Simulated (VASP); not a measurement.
# Ga2TeS5 (P-3m1) in VASP: single point with PBE

Aim: the single point of Ga2TeS5 with PBE.

Everything below comes from runs of VASP 6.6.1. Logs are shortened: lines on timing, memory, paths and dates and some standing lists are left out, and cuts for length are marked.

## Step 1: The cell of the first run

It takes space group P-3m1 (No. 164, trigonal). Conventional cell: a = 5.528 Å, b = 5.528 Å, c = 7.473 Å, α = 90.00°, β = 90.00°, γ = 120.00°. Ga (site symmetry 3m) has 6 S at 2.74 to 3.20 Å within 3.6 Å. Te (site symmetry -3m) has 8 S at 2.51 to 2.76 Å within 3.3 Å. Within 3.3 Å of S (site symmetry 3m) lie 1 S at 2.46 Å and 1 Te at 2.51 Å and 3 Ga at 3.20 Å. S (site symmetry 2/m) has 2 Ga at 2.74 Å and 2 Te at 2.76 Å and 8 S at 2.76 to 3.73 Å within 3.8 Å.

The cell was generated, and may not be a known phase.

## Step 2: Single point, PBE

INCAR reads:

```
SYSTEM = Ga2TeS5
  PREC = Accurate
  ENCUT = 500
  EDIFF = 1E-6
  ISMEAR = 0
  SIGMA = 0.15
  LREAL = .FALSE.
  LASPH = .TRUE.
  NELM = 120
  ALGO = Normal
  ISIF = 2
  LWAVE = .FALSE.
  LCHARG = .TRUE.
  GGA = PE
  LELF = .TRUE.
  LVHAR = .TRUE.
  NBANDS = 41
  GGA_COMPAT = .FALSE.
```

KPOINTS reads:

```
Automatic mesh
0
G
  2 2 2
  0 0 0
```

POSCAR reads:

```
Ga2TeS5
1.0
    5.5279054122      0.0000000000      0.0000000000
   -2.7639527061      4.7873065167      0.0000000000
    0.0000000000      0.0000000000      7.4728634416
Ga Te S
2 1 5
Direct
    0.3333333333      0.6666666667      0.7975690938
    0.6666666667      0.3333333333      0.2024309062
    0.0000000000      0.0000000000      0.5000000000
    0.0000000000      0.0000000000      0.8352928472
    0.0000000000      0.0000000000      0.1647071528
    0.5000000000      0.0000000000      0.5000000000
    0.0000000000      0.5000000000      0.5000000000
    0.5000000000      0.5000000000      0.5000000000
```

Potentials or basis: VASP PAW PBE potentials, release 64 (Ga_d, Te, S).

Run with:

```console
cat potpaw_PBE.64/Ga_d/POTCAR potpaw_PBE.64/Te/POTCAR potpaw_PBE.64/S/POTCAR > POTCAR
mpirun -np 1 vasp_std > vasp.out
```

OUTCAR:

```text
SYSTEM = Ga2TeS5
   PREC = Accurate
   ENCUT = 500
   EDIFF = 1E-6
   ISMEAR = 0
   LREAL = .FALSE.
   LASPH = .TRUE.
   NELM = 120
   ISIF = 2
   GGA = PE

 ion  position               nearest neighbor table
   1  0.333  0.667  0.798-   7 2.74   6 2.74   8 2.74
   2  0.667  0.333  0.202-   7 2.74   6 2.74   8 2.74
   3  0.000  0.000  0.500-   4 2.51   5 2.51   6 2.76   6 2.76   8 2.76   7 2.76   7 2.76   8 2.76

   4  0.000  0.000  0.835-   5 2.46   3 2.51
   5  0.000  0.000  0.165-   4 2.46   3 2.51
   6  0.500  0.000  0.500-   1 2.74   2 2.74   3 2.76   3 2.76   8 2.76   8 2.76   7 2.76   7 2.76

   7  0.000  0.500  0.500-   1 2.74   2 2.74   8 2.76   8 2.76   3 2.76   3 2.76   6 2.76   6 2.76

   8  0.500  0.500  0.500-   1 2.74   2 2.74   7 2.76   7 2.76   3 2.76   6 2.76   6 2.76   3 2.76

  LATTYP: Found a hexagonal cell.
 ALAT       =     5.5279054122
 C/A-ratio  =     1.3518435799

  Lattice vectors:

 A1 = (   5.5279054122,   0.0000000000,   0.0000000000)
 A2 = (  -2.7639527061,   4.7873065167,   0.0000000000)
 A3 = (   0.0000000000,   0.0000000000,   7.4728634416)

Analysis of symmetry for initial positions (statically):
=====================================================================
 Subroutine PRICEL returns:
 Original cell was already a primitive cell.

 Routine SETGRP: Setting up the symmetry group for a
 hexagonal supercell.

 Subroutine GETGRP returns: Found 12 space group operations
 (whereof 12 operations were pure point group operations)
 out of a pool of 24 trial point group operations.

The static configuration has the point symmetry D_3d.

Analysis of symmetry for dynamics (positions and initial velocities):
=====================================================================
 Subroutine PRICEL returns:
 Original cell was already a primitive cell.

 Routine SETGRP: Setting up the symmetry group for a
 hexagonal supercell.

 Subroutine GETGRP returns: Found 12 space group operations
 (whereof 12 operations were pure point group operations)
 out of a pool of 24 trial point group operations.

The dynamic configuration has the point symmetry D_3d.

 Subroutine INISYM returns: Found 12 space group operations
 (whereof 12 operations are pure point group operations),
 and found     1 'primitive' translations

----------------------------------------------------------------------------------------

                                     Primitive cell

  volume of cell :     197.7602

  direct lattice vectors                    reciprocal lattice vectors
     5.527905412  0.000000000  0.000000000     0.180900346  0.104442863  0.000000000
    -2.763952706  4.787306517  0.000000000     0.000000000  0.208885727  0.000000000
     0.000000000  0.000000000  7.472863442     0.000000000  0.000000000  0.133817513

  length of vectors
     5.527905412  5.527905412  7.472863442     0.208885727  0.208885727  0.133817513

  position of ions in fractional coordinates (direct lattice)
     0.333333333  0.666666667  0.797569094
     0.666666667  0.333333333  0.202430906
     0.000000000  0.000000000  0.500000000
     0.000000000  0.000000000  0.835292847
     0.000000000  0.000000000  0.164707153
     0.500000000  0.000000000  0.500000000
     0.000000000  0.500000000  0.500000000
     0.500000000  0.500000000  0.500000000

  ion indices of the primitive-cell ions
   primitive index   ion index
                 1           1
                 2           2
                 3           3
                 4           4
                 5           5
                 6           6
                 7           7
                 8           8

----------------------------------------------------------------------------------------

 KPOINTS: Automatic mesh

Automatic generation of k-mesh.
 Grid dimensions read from file:
 generate k-points for:    2    2    2

 Generating k-lattice:

  Cartesian coordinates                     Fractional coordinates (reciprocal lattice)
     0.090450173  0.052221432  0.000000000     0.500000000  0.000000000  0.000000000
     0.000000000  0.104442863  0.000000000     0.000000000  0.500000000  0.000000000
     0.000000000  0.000000000  0.066908756     0.000000000  0.000000000  0.500000000

  Length of vectors
     0.104442863  0.104442863  0.066908756

  Shift w.r.t. Gamma in fractional coordinates (k-lattice)
     0.000000000  0.000000000  0.000000000

 Subroutine IBZKPT returns following result:
 ===========================================

 Found      4 irreducible k-points:

 Following reciprocal coordinates:
            Coordinates               Weight
  0.000000  0.000000  0.000000      1.000000
  0.500000  0.000000  0.000000      3.000000
  0.000000  0.000000  0.500000      1.000000
  0.500000  0.000000  0.500000      3.000000
   k-points           NKPTS =      4   k-points in BZ     NKDIM =      4   number of bands    NBANDS=     41
   number of dos      NEDOS =    301   number of ions     NIONS =      8
   total plane-waves  NPLWV =  86400
   dimension x,y,z NGX =    40 NGY =   40 NGZ =   54
   dimension x,y,z NGXF=    80 NGYF=   80 NGZF=  108
   ions per type =               2   1   5
   NGX,Y,Z   is equivalent  to a cutoff of  12.03, 12.03, 12.01 a.u.
   NGXF,Y,Z  is equivalent  to a cutoff of  24.06, 24.06, 24.03 a.u.
 SYSTEM =  Ga2TeS5
   PREC   = accura    normal or accurate (medium, high low for compatibility)
   ISTART =      0    job   : 0-new  1-cont  2-samecut
   ICHARG =      2    charge: 1-file 2-atom 10-const
   ISPIN  =      1    spin polarized calculation?
   LNONCOLLINEAR =      F non collinear calculations
   LSORBIT =      F    spin-orbit coupling
   LASPH  =      T    aspherical Exc in radial PAW
   ENCUT  =  500.0 eV  36.75 Ry    6.06 a.u.  10.08 10.08 13.62*2*pi/ulx,y,z
   NELM   =    120;   NELMIN=  2; NELMDL= -5     # of ELM steps
   EDIFF  = 0.1E-05   stopping-criterion for ELM
   LREAL  =      F    real-space projection
   EDIFFG = 0.1E-04   stopping-criterion for IOM
   NSW    =      0    number of steps for IOM
   IBRION =     -1    ionic relax: 0-MD 1-quasi-New 2-CG
   NFREE  =      0    steps in history (QN), initial steepest desc. (CG)
   ISIF   =      2    stress and relaxation
   ISYM   =      2    0-nonsym 1-usesym 2-fastsym
   POTIM  = 0.5000    time-step for ionic-motion
   TEBEG  =    0.0;   TEEND  =   0.0 temperature during run
   PSTRESS=    0.0 pullay stress
   NELECT =      62.0000    total number of electrons
   NUPDOWN=      -1.0000    fix difference up-down
   EMIN   =  10.00;   EMAX   =-10.00  energy-range for DOS
   EFERMI =   0.00;   METHOD = LEGACY
   ISMEAR =     0;   SIGMA  =   0.15  broadening in eV -4-tet -1-fermi 0-gaus
   EFERMI_NEDOS =   21; number of points for ismear=-14 and -15
   IALGO  =     38    algorithm
   IMIX   =      4    mixing-type and parameters
     AMIX     =   0.40;   BMIX     =  1.00
     AMIX_MAG =   1.60;   BMIX_MAG =  1.00
  volume/ion in A,a.u.               =      24.72       166.82
  Fermi-wavevector in a.u.,A,eV,Ry     =   1.112139  2.101638 16.828411  1.236853
  Thomas-Fermi vector in A             =   2.248710
   LORBIT       =      0    0 simple, 1 ext, 2 COOP (PROOUT), +10 PAW based schemes
   GGA     = PE    functional components
   LHFCALC =     F    Hartree Fock is set to
   AEXX    =    0.0000 exact exchange contribution
   IVDW    =     0    specifies the selected vdW correction
   LEPSILON=     F    determine dielectric tensor
   LRPA    =     F    only Hartree local field effects (RPA)
 non-spin polarized calculation
 Gauss-broadening in eV      SIGMA  =   0.15
  energy-cutoff  :      500.00
  volume of cell :      197.76
 maximum number of plane-waves:      5056
   NGX = 21   NGY = 21   NGZ = 27

 number of electron      61.9999973 magnetization

 Free energy of the ion-electron system (eV)
  ---------------------------------------------------
  ext. energy  EPLUGINS =         0.00000000
  ---------------------------------------------------
  free energy    TOTEN  =       -28.14727983 eV

  energy without entropy =      -28.14675794  energy(sigma->0) =      -28.14701888

 E-fermi :   3.4499     XC(G=0):  -8.9636

 val. band max:        3.1338231969   @ k =   0.0000   0.0000   0.0000
 cond. band min:       3.7819456536   @ k =   0.5000   0.0000   0.0000
 fundamental gap:      0.6481224567
 Fermi energy:         3.4499454832

 k-point     1 :       0.0000    0.0000    0.0000
  band No.  band energies     occupation
      1     -12.0964      2.00000
      2     -10.6486      2.00000
      3     -10.6486      2.00000
      4     -10.6307      2.00000
      5     -10.6262      2.00000
      6     -10.6226      2.00000
[... 33 lines left out ...]
     40       9.0356      0.00000
     41       9.5362      0.00000

 k-point     2 :       0.5000    0.0000    0.0000
  band No.  band energies     occupation
      1     -10.9828      2.00000
      2     -10.8446      2.00000
      3     -10.6536      2.00000
      4     -10.6362      2.00000
      5     -10.6235      2.00000
      6     -10.6232      2.00000
[... 33 lines left out ...]
     40       8.6965      0.00000
     41       9.3053      0.00000

 k-point     3 :       0.0000    0.0000    0.5000
  band No.  band energies     occupation
      1     -12.0659      2.00000
      2     -10.6474      2.00000
      3     -10.6474      2.00000
      4     -10.6312      2.00000
      5     -10.6248      2.00000
      6     -10.6248      2.00000
[... 33 lines left out ...]
     40       8.3633      0.00000
     41       8.4114      0.00000

 k-point     4 :       0.5000    0.0000    0.5000
  band No.  band energies     occupation
      1     -10.9046      2.00000
      2     -10.8444      2.00000
      3     -10.6509      2.00000
      4     -10.6278      2.00000
      5     -10.6264      2.00000
      6     -10.6246      2.00000
[... 33 lines left out ...]
     40       8.5617      0.00000
     41       9.0324      0.00000

------------------------ aborting loop because EDIFF is reached ----------------------------------------

  FORCE on cell =-STRESS in cart. coord.  units (eV):
  Direction    XX          YY          ZZ          XY          YZ          ZX
  --------------------------------------------------------------------------------------
  -------------------------------------------------------------------------------------
  Total       -0.2266370     -0.2266370     -0.2399648      0.0000000      0.0000000      0.0000000
  in kB       -1.8361260     -1.8361260     -1.9441029      0.0000000      0.0000000      0.0000000
  external PRESSURE =      -1.8721183 kB  Pullay stress =       0.0000000 kB

 VOLUME and BASIS-vectors are now :
 -----------------------------------------------------------------------------
  energy-cutoff  :      500.00
  volume of cell :      197.76
      direct lattice vectors                 reciprocal lattice vectors
     5.527905412  0.000000000  0.000000000     0.180900346  0.104442863  0.000000000
    -2.763952706  4.787306517  0.000000000     0.000000000  0.208885727  0.000000000
     0.000000000  0.000000000  7.472863442     0.000000000  0.000000000  0.133817513

 POSITION                                       TOTAL-FORCE (eV/Angst)
 -----------------------------------------------------------------------------------
     -0.00000      3.19154      5.96012        -0.000000      0.000000      0.023095
      2.76395      1.59577      1.51274         0.000000     -0.000000     -0.023095
      0.00000      0.00000      3.73643         0.000000     -0.000000      0.000000
      0.00000      0.00000      6.24203         0.000000     -0.000000      0.000290
      0.00000      0.00000      1.23083         0.000000      0.000000     -0.000290
      2.76395      0.00000      3.73643         0.000000     -0.000000      0.000000
     -1.38198      2.39365      3.73643         0.000000     -0.000000      0.000000
      1.38198      2.39365      3.73643         0.000000     -0.000000      0.000000
 -----------------------------------------------------------------------------------
    total drift:                               -0.000000     -0.000000      0.000000

  FREE ENERGIE OF THE ION-ELECTRON SYSTEM (eV)
  ---------------------------------------------------
  free  energy   TOTEN  =       -28.1472798275 eV

  energy  without entropy=      -28.1467579401  energy(sigma->0) =      -28.14701888
```

It took 54 s on 1 thread of Intel Xeon (Emerald Rapids), shared host; peak memory 0.28 GiB.

Results:

```
Free energy            : -28.1473 eV
Pressure               : -0.2 GPa
Largest force          : 0.023 eV/Å
Band gap on the k mesh : zero (bands 31 and 32 overlap by 1.89 eV)
```

Forces on the atoms (eV/Å):
```
Ga   0.000  0.000  0.023
Ga   0.000  0.000 -0.023
Te   0.000  0.000  0.000
S    0.000  0.000  0.000
S    0.000  0.000  0.000
S    0.000  0.000  0.000
S    0.000  0.000  0.000
S    0.000  0.000  0.000
```

Levels at points of the mesh, in eV from the Fermi level:
```
           k point  band 26  band 27  band 28  band 29  band 30  band 31  band 32  band 33  band 34  band 35
(0.00, 0.00, 0.00)    -1.76    -1.76    -1.31    -1.31    -0.32     0.39     1.49     1.49     2.31     3.04
(0.50, 0.00, 0.00)    -2.23    -1.83    -1.51    -1.28    -1.07    -0.44    -0.35     0.33     1.73     3.23
(0.00, 0.00, 0.50)    -1.91    -1.38    -0.80    -0.80     0.39     1.54     1.54     1.66     3.10     3.82
(0.50, 0.00, 0.50)    -1.81    -1.63    -1.24    -1.18    -0.95    -0.64     0.61     1.73     2.02     2.72
```

Caveat: the k points lie up to 0.66 Å⁻¹ apart, too coarse for converged energies and pressures of a metal; spin-orbit coupling is left out, which moves the levels of the heavy elements.

The gap in the log of VASP goes by the Fermi energy; the results here count the filled bands.